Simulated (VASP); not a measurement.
# CuO (P2_1/c) in VASP: single point with PBEsol+U

Aim: the single point of CuO with PBEsol+U.

All numbers are computed with VASP 6.6.1; they aren't measurements. Logs are shortened: lines on timing, memory, paths and dates and some standing lists are left out, and cuts for length are marked.

## (1) The cell of the first run

Symmetry: P2_1/c, No. 14, monoclinic system. Conventional cell: a = 4.539 Å, b = 3.609 Å, c = 6.355 Å, α = 90.00°, β = 126.79°, γ = 90.00°. Within 2.6 Å of Cu (site symmetry 1) lie 4 O at 1.94 to 1.96 Å. Within 2.7 Å of O (site symmetry 1) lie 4 Cu at 1.94 to 1.96 Å and 2 O at 2.59 to 2.63 Å.

## (2) Single point, PBEsol+U, collinear spin

Contents of INCAR:

```
PREC = Accurate
ENCUT = 520
EDIFF = 1E-6
ISMEAR = 0
SIGMA = 0.02
LREAL = Auto
LASPH = T
NELM = 150
ALGO = Normal
ISIF = 2
LWAVE = F
LCHARG = F
ISPIN = 2
MAGMOM = 1 -1 -1 1 1 -1 -1 1 0 0 0 0 0 0 0 0
LORBIT = 11
LMAXMIX = 4
LDAU = T
LDAUTYPE = 2
LDAUL = 2 -1
LDAUU = 8 0
LDAUJ = 0 0
LDAUPRINT = 1
GGA = PS
NBANDS = 86
```

Contents of KPOINTS:

```
Automatic mesh
0
Gamma
  3 6 3
```

Contents of POSCAR:

```
CuO
1.0
    3.7596854207      0.0000000000      5.1236371858
    0.0000000000      3.6090091549      0.0000000000
   -5.3179259554      0.0000000000      5.0410520988
Cu O
8 8
Direct
    0.1248512401      0.2523354423      0.8765433002
    0.6248480692      0.2523348750      0.3765429918
    0.3751519308      0.7476651250      0.6234570082
    0.8751487599      0.7476645577      0.1234566998
    0.3751487599      0.7523354423      0.1234566998
    0.8751519308      0.7523348750      0.6234570082
    0.1248480692      0.2476651250      0.3765429918
    0.6248512401      0.2476645577      0.8765433002
    0.1251111554      0.4391182762      0.1263982997
    0.6251173993      0.4391141045      0.6263987094
    0.3748888446      0.9391182762      0.8736017003
    0.8748826007      0.9391141045      0.3736012906
    0.3748826007      0.5608858955      0.3736012906
    0.8748888446      0.5608817238      0.8736017003
    0.1251173993      0.0608858955      0.6263987094
    0.6251111554      0.0608817238      0.1263982997
```

Potentials or basis: VASP PAW PBE potentials, release 64 (Cu, O).

Command:

```console
$ cat potpaw_PBE.64/Cu/POTCAR potpaw_PBE.64/O/POTCAR > POTCAR
$ mpirun -np 1 vasp_std > vasp.out
```

OUTCAR:

```text
PREC = Accurate
   ENCUT = 520
   EDIFF = 1E-6
   ISMEAR = 0
   LREAL = Auto
   LASPH = T
   NELM = 150
   ISIF = 2
   ISPIN = 2
   LORBIT = 11
   GGA = PS

 ion  position               nearest neighbor table
   1  0.125  0.252  0.877-  14 1.94  11 1.95   9 1.95  15 1.96
   2  0.625  0.252  0.377-  13 1.94  12 1.95  10 1.95  16 1.96
   3  0.375  0.748  0.623-  10 1.94  15 1.95  13 1.95  11 1.96
   4  0.875  0.748  0.123-   9 1.94  16 1.95  14 1.95  12 1.96
   5  0.375  0.752  0.123-  16 1.94   9 1.95  11 1.95  13 1.96
   6  0.875  0.752  0.623-  15 1.94  10 1.95  12 1.95  14 1.96
[... 8 lines left out ...]
  15  0.125  0.061  0.626-   6 1.94   3 1.95   7 1.95   1 1.96
  16  0.625  0.061  0.126-   5 1.94   4 1.95   8 1.95   2 1.96
[... 9 lines left out ...]
 A1 = (   3.7596854207,   0.0000000000,   5.1236371858)
 A2 = (   0.0000000000,  -3.6090091549,   0.0000000000)
 A3 = (   5.3179259554,   0.0000000000,  -5.0410520988)

Analysis of symmetry for initial positions (statically):
=====================================================================
 Subroutine PRICEL returns following result:

  LATTYP: Found a simple monoclinic cell.
 ALAT       =     4.5389830741
 B/A-ratio  =     0.7951140368
 C/A-ratio  =     1.1327870248
 COS(beta)  =    -0.1425370198
[... 12 lines left out ...]
 Subroutine GETGRP returns: Found  4 space group operations
 (whereof  2 operations were pure point group operations)
 out of a pool of  4 trial point group operations.

The static configuration has the point symmetry S_2 .
 The point group associated with its full space group is C_2h.

Analysis of symmetry for dynamics (positions and initial velocities):
=====================================================================
 Subroutine PRICEL returns following result:

  LATTYP: Found a simple monoclinic cell.
 ALAT       =     4.5389830741
 B/A-ratio  =     0.7951140368
 C/A-ratio  =     1.1327870248
 COS(beta)  =    -0.1425370198
[... 12 lines left out ...]
 Subroutine GETGRP returns: Found  4 space group operations
 (whereof  2 operations were pure point group operations)
 out of a pool of  4 trial point group operations.

The dynamic configuration has the point symmetry S_2 .
 The point group associated with its full space group is C_2h.

Analysis of structural, dynamic, and magnetic symmetry:
=====================================================================
 Subroutine PRICEL returns following result:

  LATTYP: Found a simple monoclinic cell.
 ALAT       =     4.5389830741
 B/A-ratio  =     0.7951140368
 C/A-ratio  =     1.1327870248
 COS(beta)  =    -0.1425370198
[... 12 lines left out ...]
 Subroutine GETGRP returns: Found  4 space group operations
 (whereof  2 operations were pure point group operations)
 out of a pool of  4 trial point group operations.

The overall configuration has the point symmetry S_2 .
 The point group associated with its full space group is C_2h.

 Subroutine INISYM returns: Found  4 space group operations
 (whereof  2 operations are pure point group operations),
 and found     2 'primitive' translations

----------------------------------------------------------------------------------------

                                     Primitive cell

  volume of cell :      83.3674

  direct lattice vectors                    reciprocal lattice vectors
     4.538795407  0.000000000  0.041274742     0.220016053  0.000000000  0.033728887
     0.000000000  3.609009155  0.000000000     0.000000000  0.277084362  0.000000000
    -0.779130549  0.000000000  5.082326841    -0.001786801  0.000000000  0.196486350

  length of vectors
     4.538983074  3.609009155  5.141701132     0.222586390  0.277084362  0.196494474

  position of ions in fractional coordinates (direct lattice)
     0.248308655  0.252335442  0.001395409
     0.751697070  0.747664558  0.998611550
     0.251694208  0.752335442  0.498608070
     0.748305792  0.247665125  0.501391930
     0.998713572  0.439118276  0.251510326
     0.501289291  0.939118276  0.248493154
     0.001292153  0.560881724  0.748496633
     0.498719406  0.060885896  0.751516979

  ion indices of the primitive-cell ions
   primitive index   ion index
                 1           1
                 2           4
[... 68 lines left out ...]
   LNONCOLLINEAR =      F non collinear calculations
   LSORBIT =      F    spin-orbit coupling
   LASPH  =      T    aspherical Exc in radial PAW
   ENCUT  =  520.0 eV  38.22 Ry    6.18 a.u.  11.82  6.71 13.62*2*pi/ulx,y,z
   NELM   =    150;   NELMIN=  2; NELMDL= -5     # of ELM steps
   EDIFF  = 0.1E-05   stopping-criterion for ELM
   LREAL  =      T    real-space projection
   EDIFFG = 0.1E-04   stopping-criterion for IOM
   NSW    =      0    number of steps for IOM
   IBRION =     -1    ionic relax: 0-MD 1-quasi-New 2-CG
   NFREE  =      0    steps in history (QN), initial steepest desc. (CG)
   ISIF   =      2    stress and relaxation
   ISYM   =      2    0-nonsym 1-usesym 2-fastsym
   POTIM  = 0.5000    time-step for ionic-motion
   TEBEG  =    0.0;   TEEND  =   0.0 temperature during run
   PSTRESS=    0.0 pullay stress
   NELECT =     136.0000    total number of electrons
   NUPDOWN=      -1.0000    fix difference up-down
   EMIN   =  10.00;   EMAX   =-10.00  energy-range for DOS
   EFERMI =   0.00;   METHOD = LEGACY
   ISMEAR =     0;   SIGMA  =   0.02  broadening in eV -4-tet -1-fermi 0-gaus
   EFERMI_NEDOS =   21; number of points for ismear=-14 and -15
   IALGO  =     38    algorithm
   IMIX   =      4    mixing-type and parameters
     AMIX     =   0.40;   BMIX     =  1.00
     AMIX_MAG =   1.60;   BMIX_MAG =  1.00
  volume/ion in A,a.u.               =      10.42        70.32
  Fermi-wavevector in a.u.,A,eV,Ry     =   1.529601  2.890527 31.833267  2.339679
  Thomas-Fermi vector in A             =   2.637199
   LORBIT       =     11    0 simple, 1 ext, 2 COOP (PROOUT), +10 PAW based schemes
 LDA+U is selected, type is set to LDAUTYPE =  2
   angular momentum for each species LDAUL =     2   -1
   U (eV)           for each species LDAUU =   8.0  0.0
   J (eV)           for each species LDAUJ =   0.0  0.0
   GGA     = PS    functional components
   LHFCALC =     F    Hartree Fock is set to
   AEXX    =    0.0000 exact exchange contribution
   IVDW    =     0    specifies the selected vdW correction
   LEPSILON=     F    determine dielectric tensor
   LRPA    =     F    only Hartree local field effects (RPA)
 spin polarized calculation
 Gauss-broadening in eV      SIGMA  =   0.02
  energy-cutoff  :      520.00
  volume of cell :      166.74
 maximum number of plane-waves:      4505
   NGX = 23   NGY = 13   NGZ = 27

 number of electron     136.0000000 magnetization      -0.0000000

atom =   1  type =  1  l = 2

 onsite density matrix

spin component  1
[... 248 lines left out ...]
  o =  0.3545  v =  0.0000  0.0000  0.0000  0.0000  0.0000 -0.0496 -0.6047 -0.0253 -0.7650  0.2143      0.0000  0.0000  0.0000  0.0000  0.0000  0.0000  0.0000  0.0000  0.0000  0.0000
  o =  0.9628  v =  0.0000  0.0000  0.0000  0.0000  0.0000 -0.8496 -0.1595 -0.4653  0.1768 -0.0706      0.0000  0.0000  0.0000  0.0000  0.0000  0.0000  0.0000  0.0000  0.0000  0.0000
  o =  0.9683  v =  0.8568  0.1212  0.4727 -0.1665 -0.0017  0.0000  0.0000  0.0000  0.0000  0.0000      0.0000  0.0000  0.0000  0.0000  0.0000  0.0000  0.0000  0.0000  0.0000  0.0000
  o =  0.9763  v =  0.0000  0.0000  0.0000  0.0000  0.0000  0.0208 -0.5604  0.2950  0.5764  0.5160      0.0000  0.0000  0.0000  0.0000  0.0000  0.0000  0.0000  0.0000  0.0000  0.0000
  o =  0.9777  v =  0.0000  0.0000  0.0000  0.0000  0.0000  0.1362 -0.5174  0.1163  0.1666 -0.8201      0.0000  0.0000  0.0000  0.0000  0.0000  0.0000  0.0000  0.0000  0.0000  0.0000
  o =  0.9783  v = -0.1161  0.7790 -0.1548 -0.4737  0.3624  0.0000  0.0000  0.0000  0.0000  0.0000      0.0000  0.0000  0.0000  0.0000  0.0000  0.0000  0.0000  0.0000  0.0000  0.0000
  o =  0.9796  v =  0.0015 -0.1439  0.1744  0.3891  0.8930  0.0000  0.0000  0.0000  0.0000  0.0000      0.0000  0.0000  0.0000  0.0000  0.0000  0.0000  0.0000  0.0000  0.0000  0.0000
  o =  0.9850  v =  0.0000  0.0000  0.0000  0.0000  0.0000 -0.5067  0.1646  0.8260 -0.1532 -0.1020      0.0000  0.0000  0.0000  0.0000  0.0000  0.0000  0.0000  0.0000  0.0000  0.0000
  o =  0.9856  v = -0.4987  0.0983  0.8498 -0.0811 -0.1140  0.0000  0.0000  0.0000  0.0000  0.0000      0.0000  0.0000  0.0000  0.0000  0.0000  0.0000  0.0000  0.0000  0.0000  0.0000
  o =  1.0361  v =  0.0607  0.5900  0.0083  0.7681 -0.2413  0.0000  0.0000  0.0000  0.0000  0.0000      0.0000  0.0000  0.0000  0.0000  0.0000  0.0000  0.0000  0.0000  0.0000  0.0000

 number of electron     136.0000018 magnetization       0.0000000

 Free energy of the ion-electron system (eV)
  ---------------------------------------------------
  ext. energy  EPLUGINS =         0.00000000
  ---------------------------------------------------
  free energy    TOTEN  =       -69.18680647 eV

  energy without entropy =      -69.18680647  energy(sigma->0) =      -69.18680647

 E-fermi :   4.0442     XC(G=0): -11.9118

 val. band max:        3.9253767245   @ k =   0.0000   0.3333   0.0000
 cond. band min:       6.1077313206   @ k =   0.0000   0.0000   0.0000
 fundamental gap:      2.1823545960
 Fermi energy:         4.0442103279

 spin component 1

 k-point     1 :       0.0000    0.0000    0.0000
  band No.  band energies     occupation
      1     -14.3002      1.00000
      2     -13.3906      1.00000
      3     -13.2686      1.00000
      4     -13.2031      1.00000
      5     -13.1977      1.00000
      6     -12.8613      1.00000
[... 1649 lines left out ...]
     79      10.9743      0.00000
     80      10.9743      0.00000
 Fermi energy:         4.0442103279

 spin component 2

 k-point     1 :       0.0000    0.0000    0.0000
  band No.  band energies     occupation
      1     -14.3001      1.00000
      2     -13.3904      1.00000
      3     -13.2686      1.00000
      4     -13.2029      1.00000
      5     -13.1975      1.00000
      6     -12.8616      1.00000
[... 1649 lines left out ...]
     79      10.9744      0.00000
     80      10.9744      0.00000
 [bands above 80 left out]

------------------------ aborting loop because EDIFF is reached ----------------------------------------

  FORCE on cell =-STRESS in cart. coord.  units (eV):
  Direction    XX          YY          ZZ          XY          YZ          ZX
  --------------------------------------------------------------------------------------
  -------------------------------------------------------------------------------------
  Total       -7.9040720     -6.9586746     -8.8236955      0.0000000      0.0000000      1.4495959
  in kB      -75.9508284    -66.8664325    -84.7875600      0.0000000      0.0000000     13.9292772
  external PRESSURE =     -75.8682736 kB  Pullay stress =       0.0000000 kB

 VOLUME and BASIS-vectors are now :
 -----------------------------------------------------------------------------
  energy-cutoff  :      520.00
  volume of cell :      166.74
      direct lattice vectors                 reciprocal lattice vectors
     3.759685421  0.000000000  5.123637186     0.109113934  0.000000000  0.115106888
     0.000000000  3.609009155  0.000000000     0.000000000  0.277084362  0.000000000
    -5.317925955  0.000000000  5.041052099    -0.110901494  0.000000000  0.081378660

 POSITION                                       TOTAL-FORCE (eV/Angst)
 -----------------------------------------------------------------------------------
     -4.19199      0.91068      5.05839         0.035055     -0.025487     -0.017616
      0.34680      0.91068      5.09967         0.035055     -0.025487     -0.017616
     -1.90504      2.69833      5.06502        -0.035055      0.025487      0.017616
      2.63375      2.69833      5.10630        -0.035055      0.025487      0.017616
      0.75391      2.71519      2.54448        -0.035055     -0.025487      0.017616
     -0.02520      2.71518      7.62684        -0.035055     -0.025487      0.017616
[... 8 lines left out ...]
     -2.86074      0.21974      3.79876         0.038464     -0.055890     -0.046570
      1.67804      0.21972      3.84002         0.038464     -0.055890     -0.046570
 -----------------------------------------------------------------------------------
    total drift:                                0.000007      0.013419     -0.000059

  FREE ENERGIE OF THE ION-ELECTRON SYSTEM (eV)
  ---------------------------------------------------
  free  energy   TOTEN  =       -69.1868064663 eV

  energy  without entropy=      -69.1868064663  energy(sigma->0) =      -69.18680647

 total charge

# of ion       s       p       d       tot
------------------------------------------
    1        0.384   0.402   9.181   9.968
    2        0.384   0.402   9.181   9.968
    3        0.384   0.402   9.181   9.968
    4        0.384   0.402   9.181   9.968
    5        0.384   0.402   9.181   9.968
    6        0.384   0.402   9.181   9.968
[... 8 lines left out ...]
   15        1.552   3.424   0.000   4.975
   16        1.552   3.424   0.000   4.975
--------------------------------------------------
tot         15.489  30.607  73.451 119.548

 magnetization (x)

# of ion       s       p       d       tot
------------------------------------------
    1       -0.005  -0.004   0.691   0.683
    2        0.005   0.004  -0.691  -0.683
    3        0.005   0.004  -0.691  -0.683
    4       -0.005  -0.004   0.691   0.683
    5       -0.005  -0.004   0.691   0.683
    6        0.005   0.004  -0.691  -0.683
[... 8 lines left out ...]
   15       -0.006  -0.106   0.000  -0.112
   16        0.006   0.106   0.000   0.112
--------------------------------------------------
tot          0.000   0.000   0.000   0.000
```

Run time: 31 min. Hardware: 1 thread of Oxide Virtual Turin-like, shared host; peak memory 0.51 GiB.

Results:

| Property | Result |
| --- | --- |
| Free energy | -69.1868 eV |
| Pressure | -7.6 GPa |
| Largest force | 0.082 eV/Å |
| Band gap on the k mesh | 2.18 eV |
| Net moment | 0.00 μB per cell |
| Site moments | Cu +0.68, -0.68 (each value once); O +0.11, -0.11 (each value once) μB |
| Valence electrons inside the program's atomic spheres | Cu 9.97; O 4.97 |

Forces on the atoms (eV/Å):
```
Cu   0.035 -0.025 -0.018
Cu   0.035 -0.025 -0.018
Cu  -0.035  0.025  0.018
Cu  -0.035  0.025  0.018
Cu  -0.035 -0.025  0.018
Cu  -0.035 -0.025  0.018
Cu   0.035  0.025 -0.018
Cu   0.035  0.025 -0.018
O    0.038  0.056 -0.047
O    0.038  0.056 -0.047
O   -0.038  0.056  0.047
O   -0.038  0.056  0.047
O   -0.038 -0.056  0.047
O   -0.038 -0.056  0.047
O    0.038 -0.056 -0.047
O    0.038 -0.056 -0.047
```

Eigenvalues of the final occupation matrices:
```csv
site,spin,trace,eigenvalues
site 1 d,1,4.95,0.97 0.98 0.98 0.99 1.04
site 1 d,2,4.26,0.35 0.96 0.98 0.98 0.98
site 2 d,1,4.26,0.35 0.96 0.98 0.98 0.98
site 2 d,2,4.95,0.97 0.98 0.98 0.99 1.04
site 3 d,1,4.26,0.35 0.96 0.98 0.98 0.98
site 3 d,2,4.95,0.97 0.98 0.98 0.99 1.04
site 4 d,1,4.95,0.97 0.98 0.98 0.99 1.04
site 4 d,2,4.26,0.35 0.96 0.98 0.98 0.98
site 5 d,1,4.95,0.97 0.98 0.98 0.99 1.04
site 5 d,2,4.26,0.35 0.96 0.98 0.98 0.98
site 6 d,1,4.26,0.35 0.96 0.98 0.98 0.98
site 6 d,2,4.95,0.97 0.98 0.98 0.99 1.04
```

Caveat: the cell stands under tension; the PAW data sets were made with another functional, which shifts forces and pressure a little. A k mesh can miss the band edges.
